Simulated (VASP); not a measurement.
Write the native input for VASP 6.6.1 that does the following.

- Task: single point
- Functional: r2SCAN
- Potentials or basis: VASP PAW PBE potentials, release 64 (Co, O)
- Cutoff: 660 eV
- k mesh: 9 × 9 × 9
- Occupations: methfessel-paxton, width 0.1 eV
- Spin: collinear spin, ferromagnetic start
- Starting moments: [2.0, 0.0] μB
- Dipole correction: no
- Further INCAR settings: ALGO = Normal; EDIFF = 1e-06; NBANDS = 18

The system is CoO.

```
Co O
1.0
     2.57053    0.00000    0.00000
     0.00000    2.57053    0.00000
     0.00000    0.00000    2.57053
Co O
1 1
Direct
  0.00000 0.00000 0.00000
  0.50000 0.50000 0.50000
```

These files were run (other wordings do the same):

POSCAR

```
CoO
1.0
    2.5705263100      0.0000000000      0.0000000000
    0.0000000000      2.5705263100      0.0000000000
    0.0000000000      0.0000000000      2.5705263100
Co O
1 1
Direct
    0.0000000000      0.0000000000      0.0000000000
    0.5000000000      0.5000000000      0.5000000000
```

INCAR.step1

```
ALGO = Normal
EDIFF = 1E-5
ENCUT = 660
GGA = PE
GGA_COMPAT = F
ISMEAR = 1
ISPIN = 2
LASPH = T
LCHARG = F
LMAXMIX = 4
LREAL = F
LWAVE = T
MAGMOM = 2 0
NBANDS = 18
NELM = 200
PREC = Accurate
SIGMA = 0.1
```

INCAR.step2

```
ALGO = Normal
EDIFF = 1E-6
ENCUT = 660
GGA_COMPAT = F
ISIF = 2
ISMEAR = 1
ISPIN = 2
ISTART = 1
LASPH = T
LCHARG = F
LMAXMIX = 4
LMIXTAU = T
LORBIT = 11
LREAL = F
LWAVE = F
MAGMOM = 2 0
METAGGA = R2SCAN
NBANDS = 18
NELM = 200
PREC = Accurate
SIGMA = 0.1
```

KPOINTS

```
k-points
0
Gamma
  9 9 9
```

Potentials or basis: VASP PAW PBE potentials, release 64 (Co, O).

The run is started by

```bash
$ cat potpaw_PBE.64/Co/POTCAR potpaw_PBE.64/O/POTCAR > POTCAR
$ cp INCAR.step1 INCAR
$ mpirun -np 1 vasp_std > vasp.out
$ cp INCAR.step2 INCAR
$ mpirun -np 1 vasp_std > vasp.out
```

It gave:

```yaml
Pressure: 11.5 GPa
Band_gap_on_the_k_mesh: 0.78 eV
Net_moment: 3.00 μB per cell
Site_moments: Co +2.62; O +0.35 μB
Valence_electrons_inside_the_program's_atomic_spheres: Co 7.83; O 5.03
```

Caveat: the cell stands under pressure; the PAW data sets were made with another functional, which shifts forces and pressure a little; an odd mesh through Γ misses points on the zone boundary, where band edges can lie; a cell with one magnetic atom can't hold antiferromagnetic order, which such compounds often take.

Run time: 100 s on 1 thread of Intel Xeon 8481C, on a shared host, peak memory 0.17 GiB.
